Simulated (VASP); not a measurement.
## BeSe2: relaxation of cell and atoms with PBE

Crystal: BeSe2.

```
CELL_PARAMETERS angstrom
0.00000 3.16389 3.16389
3.16389 0.00000 3.16389
3.16389 3.16389 0.00000
ATOMIC_POSITIONS crystal
Be 0.75000 0.75000 0.75000
Se 0.25000 0.25000 0.25000
Se 0.00000 0.00000 0.00000
```

The cell was generated, and may not be a known phase.

| Quantity | Value |
| --- | --- |
| Program | VASP 6.6.1 |
| Task | relaxation of cell and atoms |
| Functional | PBE |
| Potentials or basis | VASP PAW PBE potentials, release 64 (Be, Se) |
| Cutoff | 600 eV |
| k mesh | 6 × 6 × 6 |
| Occupations | gaussian, width 0.1 eV |
| Spin | no spin polarisation |
| Dipole correction | no |
| Further INCAR settings | ALGO = Normal; EDIFF = 1e-07; IBRION = 2; EDIFFG = -0.04; NSW = 90; ISIF = 3 |

- Relaxed volume: 20.56 Å³/atom
- Relaxed cell: a = 4.435 Å, b = 4.435 Å, c = 4.435 Å, α = 60.00°, β = 60.00°, γ = 60.00°
- Space group after relaxing (to 0.1 Å): F-43m (No. 216)
- Energy gained by relaxing: 2.5 meV/atom
- Ionic steps: 2
- Pressure after relaxing: -0.1 GPa
- Band gap on the k mesh: zero (bands 7 and 8 overlap by 3.67 eV)

The path:
| step | energy change (eV) | largest force (eV/Å) | pressure (GPa) | volume (Å³) |
| --- | --- | --- | --- | --- |
| 1 | 0.0000 | 0.0000 | -1.38 | 63.34 |
| 2 | -0.0076 | 0.0000 | -0.06 | 61.69 |

Final structure:
```
CELL_PARAMETERS angstrom
0.00000 3.13611 3.13611
3.13611 0.00000 3.13611
3.13611 3.13611 0.00000
ATOMIC_POSITIONS crystal
Be 0.75000 0.75000 0.75000
Se 0.25000 0.25000 0.25000
Se 0.00000 0.00000 0.00000
```

Levels at points of the mesh, in eV from the Fermi level:
```csv
k point,band 3,band 4,band 5,band 6,band 7,band 8,band 9,band 10,band 11
"(0.00, 0.00, 0.00)",-3.78,-3.78,-3.78,-1.88,-1.88,-1.88,-0.23,4.06,4.06
"(0.50, 0.00, 0.00)",-5.53,-4.67,-4.67,-0.90,-0.90,1.26,1.56,4.19,4.19
"(0.50, 0.50, 0.00)",-5.76,-5.76,-4.25,-2.67,1.79,1.79,2.72,4.31,5.03
```

Wall time 33 s on 1 thread of Intel Xeon 8481C, on a shared host, peak memory 0.21 GiB.
